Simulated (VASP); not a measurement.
# Li3Dy (P4/mmm) in VASP: relaxation of cell and atoms with PBE

Aim: the relaxation of cell and atoms of Li3Dy with PBE.

All numbers are computed with VASP 6.6.1; they aren't measurements. Logs are shortened: lines on timing, memory, paths and dates and some standing lists are left out, and cuts for length are marked.

### Step 1. The cell of the first run

The structure is tetragonal, space group P4/mmm (No. 123). The conventional cell has a = 5.362 Å, b = 5.362 Å, c = 3.319 Å, α = 90.00°, β = 90.00°, γ = 90.00°. Li (site symmetry 4/mmm) has 10 Li at 3.15 to 3.32 Å and 4 Dy at 3.79 Å within 4.1 Å. Li (site symmetry mmm) has 10 Li at 3.15 to 3.79 Å and 4 Dy at 3.15 Å within 4.1 Å. Within 4.1 Å of Dy (site symmetry 4/mmm) lie 12 Li at 3.15 to 3.79 Å and 2 Dy at 3.32 Å.

The cell was generated, and may not be a known phase.

### Step 2. Relaxation of cell and atoms, PBE

The input, INCAR:

```
SYSTEM = Li3Dy
PREC = Accurate
ENCUT = 750
EDIFF = 1E-7
ISMEAR = 0
SIGMA = 0.1
LREAL = .False.
LASPH = .True.
NELM = 200
ALGO = Normal
ISIF = 3
LWAVE = .False.
LCHARG = .False.
GGA = PE
IBRION = 2
NSW = 100
EDIFFG = -0.01
GGA_COMPAT = .False.
NELMIN = 4
LMAXMIX = 6
```

The input, KPOINTS:

```
Automatic mesh
0
Gamma
  10 10 14
  0 0 0
```

The input, POSCAR:

```
Li3Dy
1.0
    5.3618924175      0.0000000000      0.0000000000
    0.0000000000      5.3618924175      0.0000000000
    0.0000000000      0.0000000000      3.3190796013
Li Dy
3 1
Direct
    0.5000000000      0.5000000000      0.0000000000
    0.5000000000      0.0000000000      0.5000000000
    0.0000000000      0.5000000000      0.5000000000
    0.0000000000      0.0000000000      0.0000000000
```

Potentials or basis: VASP PAW PBE potentials, release 64 (Li_sv, Dy_3), 4f in core.

The run is started by

```console
$ cat potpaw_PBE.64/Li_sv/POTCAR potpaw_PBE.64/Dy_3/POTCAR > POTCAR
$ mpirun -np 1 vasp_std > vasp.out
```

OUTCAR:

```text
SYSTEM = Li3Dy
   PREC = Accurate
   ENCUT = 750
   EDIFF = 1E-7
   ISMEAR = 0
   LREAL = .False.
   LASPH = .True.
   NELM = 200
   ISIF = 3
   GGA = PE
   IBRION = 2
   NSW = 100
   EDIFFG = -0.01
   NELMIN = 4

 ion  position               nearest neighbor table
   1  0.500  0.500  0.000-
   2  0.500  0.000  0.500-   4 3.15   4 3.15   4 3.15   4 3.15
   3  0.000  0.500  0.500-   4 3.15   4 3.15   4 3.15   4 3.15
   4  0.000  0.000  0.000-   2 3.15   3 3.15   2 3.15   3 3.15   3 3.15   3 3.15   2 3.15   2 3.15

  LATTYP: Found a simple tetragonal cell.
 ALAT       =     5.3618924175
 C/A-ratio  =     0.6190127184

  Lattice vectors:

 A1 = (   5.3618924175,   0.0000000000,   0.0000000000)
 A2 = (   0.0000000000,   5.3618924175,   0.0000000000)
 A3 = (   0.0000000000,   0.0000000000,   3.3190796013)

Analysis of symmetry for initial positions (statically):
=====================================================================
 Subroutine PRICEL returns:
 Original cell was already a primitive cell.

 Routine SETGRP: Setting up the symmetry group for a
 simple tetragonal supercell.

 Subroutine GETGRP returns: Found 16 space group operations
 (whereof 16 operations were pure point group operations)
 out of a pool of 16 trial point group operations.

The static configuration has the point symmetry D_4h.

Analysis of symmetry for dynamics (positions and initial velocities):
=====================================================================
 Subroutine PRICEL returns:
 Original cell was already a primitive cell.

 Routine SETGRP: Setting up the symmetry group for a
 simple tetragonal supercell.

 Subroutine GETGRP returns: Found 16 space group operations
 (whereof 16 operations were pure point group operations)
 out of a pool of 16 trial point group operations.

The dynamic configuration has the point symmetry D_4h.

 Subroutine INISYM returns: Found 16 space group operations
 (whereof 16 operations are pure point group operations),
 and found     1 'primitive' translations

----------------------------------------------------------------------------------------

                                     Primitive cell

  volume of cell :      95.4232

  direct lattice vectors                    reciprocal lattice vectors
     5.361892418  0.000000000  0.000000000     0.186501317  0.000000000  0.000000000
     0.000000000  5.361892418  0.000000000     0.000000000  0.186501317  0.000000000
     0.000000000  0.000000000  3.319079601     0.000000000  0.000000000  0.301288345

  length of vectors
     5.361892418  5.361892418  3.319079601     0.186501317  0.186501317  0.301288345

  position of ions in fractional coordinates (direct lattice)
     0.500000000  0.500000000  0.000000000
     0.500000000  0.000000000  0.500000000
     0.000000000  0.500000000  0.500000000
     0.000000000  0.000000000  0.000000000

  ion indices of the primitive-cell ions
   primitive index   ion index
                 1           1
                 2           2
                 3           3
                 4           4

----------------------------------------------------------------------------------------

 KPOINTS: Automatic mesh

Automatic generation of k-mesh.
 Grid dimensions read from file:
 generate k-points for:   10   10   14

 Generating k-lattice:

  Cartesian coordinates                     Fractional coordinates (reciprocal lattice)
     0.018650132  0.000000000  0.000000000     0.100000000  0.000000000  0.000000000
     0.000000000  0.018650132  0.000000000     0.000000000  0.100000000  0.000000000
     0.000000000  0.000000000  0.021520596     0.000000000  0.000000000  0.071428571

  Length of vectors
     0.018650132  0.018650132  0.021520596

  Shift w.r.t. Gamma in fractional coordinates (k-lattice)
     0.000000000  0.000000000  0.000000000

 Subroutine IBZKPT returns following result:
 ===========================================

 Found    168 irreducible k-points:

 Following reciprocal coordinates:
            Coordinates               Weight
  0.000000  0.000000  0.000000      1.000000
  0.100000  0.000000  0.000000      4.000000
  0.200000  0.000000  0.000000      4.000000
  0.300000  0.000000  0.000000      4.000000
  0.400000  0.000000  0.000000      4.000000
  0.500000  0.000000  0.000000      2.000000
[... 16 lines left out ...]
  0.100000  0.000000  0.071429      8.000000
  0.200000  0.000000  0.071429      8.000000
 [... further k-points ...]
   k-points           NKPTS =    168   k-points in BZ     NKDIM =    168   number of bands    NBANDS=     13
   number of dos      NEDOS =    301   number of ions     NIONS =      4
   total plane-waves  NPLWV =  69120
   dimension x,y,z NGX =    48 NGY =   48 NGZ =   30
   dimension x,y,z NGXF=    96 NGYF=   96 NGZF=   60
   ions per type =               3   1
   NGX,Y,Z   is equivalent  to a cutoff of  14.88, 14.88, 15.03 a.u.
   NGXF,Y,Z  is equivalent  to a cutoff of  29.76, 29.76, 30.05 a.u.
 SYSTEM =  Li3Dy
   PREC   = accura    normal or accurate (medium, high low for compatibility)
   ISTART =      0    job   : 0-new  1-cont  2-samecut
   ICHARG =      2    charge: 1-file 2-atom 10-const
   ISPIN  =      1    spin polarized calculation?
   LNONCOLLINEAR =      F non collinear calculations
   LSORBIT =      F    spin-orbit coupling
   LASPH  =      T    aspherical Exc in radial PAW
   ENCUT  =  750.0 eV  55.12 Ry    7.42 a.u.  11.97 11.97  7.41*2*pi/ulx,y,z
   NELM   =    200;   NELMIN=  4; NELMDL= -5     # of ELM steps
   EDIFF  = 0.1E-06   stopping-criterion for ELM
   LREAL  =      F    real-space projection
   EDIFFG = -.1E-01   stopping-criterion for IOM
   NSW    =    100    number of steps for IOM
   IBRION =      2    ionic relax: 0-MD 1-quasi-New 2-CG
   NFREE  =      1    steps in history (QN), initial steepest desc. (CG)
   ISIF   =      3    stress and relaxation
   ISYM   =      2    0-nonsym 1-usesym 2-fastsym
   POTIM  = 0.5000    time-step for ionic-motion
   TEBEG  =    0.0;   TEEND  =   0.0 temperature during run
   PSTRESS=    0.0 pullay stress
   NELECT =      18.0000    total number of electrons
   NUPDOWN=      -1.0000    fix difference up-down
   EMIN   =  10.00;   EMAX   =-10.00  energy-range for DOS
   EFERMI =   0.00;   METHOD = LEGACY
   ISMEAR =     0;   SIGMA  =   0.10  broadening in eV -4-tet -1-fermi 0-gaus
   EFERMI_NEDOS =   21; number of points for ismear=-14 and -15
   IALGO  =     38    algorithm
   IMIX   =      4    mixing-type and parameters
     AMIX     =   0.40;   BMIX     =  1.00
     AMIX_MAG =   1.60;   BMIX_MAG =  1.00
  volume/ion in A,a.u.               =      23.86       160.99
  Fermi-wavevector in a.u.,A,eV,Ry     =   0.938889  1.774243 11.993714  0.881513
  Thomas-Fermi vector in A             =   2.066146
   LORBIT       =      0    0 simple, 1 ext, 2 COOP (PROOUT), +10 PAW based schemes
   GGA     = PE    functional components
   LHFCALC =     F    Hartree Fock is set to
   AEXX    =    0.0000 exact exchange contribution
   IVDW    =     0    specifies the selected vdW correction
   LEPSILON=     F    determine dielectric tensor
   LRPA    =     F    only Hartree local field effects (RPA)
 conjugate gradient relaxation of ions
 non-spin polarized calculation
 Gauss-broadening in eV      SIGMA  =   0.10
  energy-cutoff  :      750.00
  volume of cell :       95.42
 maximum number of plane-waves:      4496
 NGX is ok and might be reduce to    48

--------------------------------------- Ionic step        1  -------------------------------------------

 number of electron      17.9999983 magnetization

 Free energy of the ion-electron system (eV)
  ---------------------------------------------------
  ext. energy  EPLUGINS =         0.00000000
  ---------------------------------------------------
  free energy    TOTEN  =        -9.53289362 eV

  energy without entropy =       -9.51596208  energy(sigma->0) =       -9.52442785

------------------------ aborting loop because EDIFF is reached ----------------------------------------

  FORCE on cell =-STRESS in cart. coord.  units (eV):
  Direction    XX          YY          ZZ          XY          YZ          ZX
  --------------------------------------------------------------------------------------
  -------------------------------------------------------------------------------------
  Total        0.0397368      0.0397368     -0.1847555      0.0000000      0.0000000      0.0000000
  in kB        0.6671904      0.6671904     -3.1020884      0.0000000      0.0000000      0.0000000
  external PRESSURE =      -0.5892359 kB  Pullay stress =       0.0000000 kB
[... 61 lines left out ...]
  energy  without entropy=       -9.5163666174  energy(sigma->0) =       -9.52482345

--------------------------------------- Ionic step        3  -------------------------------------------

 number of electron      17.9999988 magnetization

 Free energy of the ion-electron system (eV)
  ---------------------------------------------------
  ext. energy  EPLUGINS =         0.00000000
  ---------------------------------------------------
  free energy    TOTEN  =        -9.53368339 eV

  energy without entropy =       -9.51680646  energy(sigma->0) =       -9.52524492

 E-fermi :   1.2246     XC(G=0):  -7.9270

 val. band max:        1.2204888802   @ k =   0.3000   0.0000   0.3571
 cond. band min:       1.2253433012   @ k =   0.4000   0.2000   0.3571
 fundamental gap:      0.0048544210
 Fermi energy:         1.2246213986

 k-point     1 :       0.0000    0.0000    0.0000
  band No.  band energies     occupation
      1     -45.1878      2.00000
      2     -44.7750      2.00000
      3     -44.7742      2.00000
      4     -22.3932      2.00000
      5     -22.3932      2.00000
      6     -21.9129      2.00000
      7      -2.7375      2.00000
      8       0.8153      2.00000
      9       1.0253      1.99517
     10       1.4933      0.00015
     11       1.4933      0.00015
     12       2.7149      0.00000
     13       4.8295      0.00000
[... 353 lines left out ...]
 k-point    24 :       0.2000    0.0000    0.0714
  band No.  band energies     occupation
      1     -45.1877      2.00000
      2     -44.7748      2.00000
      3     -44.7742      2.00000
      4     -22.3899      2.00000
      5     -22.3892      2.00000
      6     -21.9486      2.00000
      7      -2.4756      2.00000
      8       0.2655      2.00000
      9       1.0123      1.99733
     10       1.3616      0.05275
     11       1.9430      0.00000
     12       2.8499      0.00000
     13       4.7665      0.00000

 [... further k-points ...]

------------------------ aborting loop because EDIFF is reached ----------------------------------------

  FORCE on cell =-STRESS in cart. coord.  units (eV):
  Direction    XX          YY          ZZ          XY          YZ          ZX
  --------------------------------------------------------------------------------------
  -------------------------------------------------------------------------------------
  Total        0.0359031      0.0359031      0.0192250      0.0000000      0.0000000      0.0000000
  in kB        0.6055620      0.6055620      0.3242598      0.0000000      0.0000000      0.0000000
  external PRESSURE =       0.5117946 kB  Pullay stress =       0.0000000 kB
[... 19 lines left out ...]
  FREE ENERGIE OF THE ION-ELECTRON SYSTEM (eV)
  ---------------------------------------------------
  free  energy   TOTEN  =        -9.5336833863 eV

  energy  without entropy=       -9.5168064598  energy(sigma->0) =       -9.52524492

 reached required accuracy - stopping structural energy minimisation
```

It took 3.4 min on 1 thread of Intel Xeon 6975P-C (Granite Rapids), shared host; peak memory 0.53 GiB.

What came out:

```
Free energy                           : -9.5337 eV
Relaxed volume                        : 23.75 Å³/atom
Relaxed cell                          : a = 5.371 Å, b = 5.371 Å, c = 3.293 Å, α = 90.00°, β = 90.00°, γ = 90.00°
Space group after relaxing (to 0.1 Å) : P4/mmm (No. 123)
Energy gained by relaxing             : 0.2 meV/atom
Ionic steps                           : 3
Pressure after relaxing               : 0.1 GPa
Band gap on the k mesh                : zero (bands 9 and 10 overlap by 1.75 eV)
```

Step by step:
| step | energy change (eV) | largest force (eV/Å) | pressure (GPa) | volume (Å³) |
| --- | --- | --- | --- | --- |
| 1 | 0.0000 | 0.0000 | -0.06 | 95.42 |
| 2 | -0.0004 | 0.0000 | -0.03 | 95.30 |
| 3 | -0.0008 | 0.0000 | 0.05 | 94.99 |

Final structure:
```yaml
crystal:
  lattice:
    - [5.37100, 0.00000, 0.00000]
    - [0.00000, 5.37100, 0.00000]
    - [0.00000, 0.00000, 3.29286]
  atoms:
    - { symbol: Li, position: [0.50000, 0.50000, 0.00000] }
    - { symbol: Li, position: [0.50000, 0.00000, 0.50000] }
    - { symbol: Li, position: [0.00000, 0.50000, 0.50000] }
    - { symbol: Dy, position: [0.00000, 0.00000, 0.00000] }
```

Caveat: spin-orbit coupling is left out, which moves the levels of the heavy elements; the 4f electrons are frozen in the core, so they carry no moment and show no levels. Spin polarisation is off, so any magnetic state and its effect on volume and gap are missing.
